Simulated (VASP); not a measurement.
SnGe5:

```
CELL_PARAMETERS angstrom
4.02261 0.00000 0.00000
-2.01130 3.48368 0.00000
0.00000 0.00000 9.85333
ATOMIC_POSITIONS crystal
Ge 0.00000 0.00000 0.00000
Ge 0.66667 0.33333 0.66667
Ge 0.33333 0.66667 0.33333
Ge 0.66667 0.33333 0.91667
Ge 0.33333 0.66667 0.58333
Sn 0.00000 0.00000 0.25000
```

| Property | Result |
| --- | --- |
| Program | VASP 6.6.1 |
| Task | relaxation of cell and atoms |
| Functional | PBE |
| Potentials or basis | VASP PAW PBE potentials, release 64 (Ge_d, Sn_d) |
| Cutoff | 600 eV |
| k mesh | 6 × 6 × 2 |
| Occupations | fermi-dirac, width 0.02 eV |
| Spin | no spin polarisation |

At the start: pressure 9.3 GPa; volume 23.01 Å³/atom.

Q: Where does the relaxation end?

A: Over 23 steps the energy falls by 110.0 meV/atom and the volume is 26.00 Å³/atom (+13.0 %); space group P3m1 (No. 156, to 0.1 Å) before and after.

The path:
```tsv
step	energy change (eV)	largest force (eV/Å)	pressure (GPa)	volume (Å³)
1	0.0000	1.5955	9.33	138.08
2	-0.5189	0.3546	-2.82	166.62
3	-0.5927	0.5523	-0.44	158.03
4	-0.6258	0.3497	-0.23	157.14
5	-0.6491	0.3574	0.12	155.74
6	-0.6494	0.3618	0.14	155.55
7	-0.6578	0.1649	0.12	155.77
8	-0.6579	0.1693	0.08	155.74
9	-0.6598	0.0230	-0.03	156.18
10	-0.6598	0.0220	0.02	156.12
11	-0.6598	0.0206	-0.11	156.13
12	-0.6598	0.0339	0.01	155.72
13	-0.6598	0.0205	0.09	155.80
14	-0.6599	0.0154	0.08	155.91
15	-0.6599	0.0182	0.04	156.02
16	-0.6600	0.0119	-0.02	156.05
17	-0.6599	0.0100	-0.06	156.07
18	-0.6599	0.0130	0.02	156.06
19	-0.6599	0.0096	-0.05	156.06
20	-0.6599	0.0069	0.02	155.88
21	-0.6599	0.0085	0.02	156.01
22	-0.6599	0.0086	-0.04	156.02
23	-0.6599	0.0049	0.02	156.02
```

Final structure:
```
Ge Sn
1.0
     4.19945    0.00000    0.00000
    -2.09973    3.63683    0.00000
     0.00000    0.00000   10.21530
Ge Sn
5 1
Direct
  0.00000 0.00000 0.98633
  0.66667 0.33333 0.66580
  0.33333 0.66667 0.34690
  0.66667 0.33333 0.91085
  0.33333 0.66667 0.59072
  0.00000 0.00000 0.24941
```

Timing: the PBE cell relaxation behind this (6 atoms in its input) took 21 min of wall time on one MPI rank of virtual AMD Turin. The command was `mpirun -np 1 vasp_std > vasp.out`. The host was shared with other jobs.
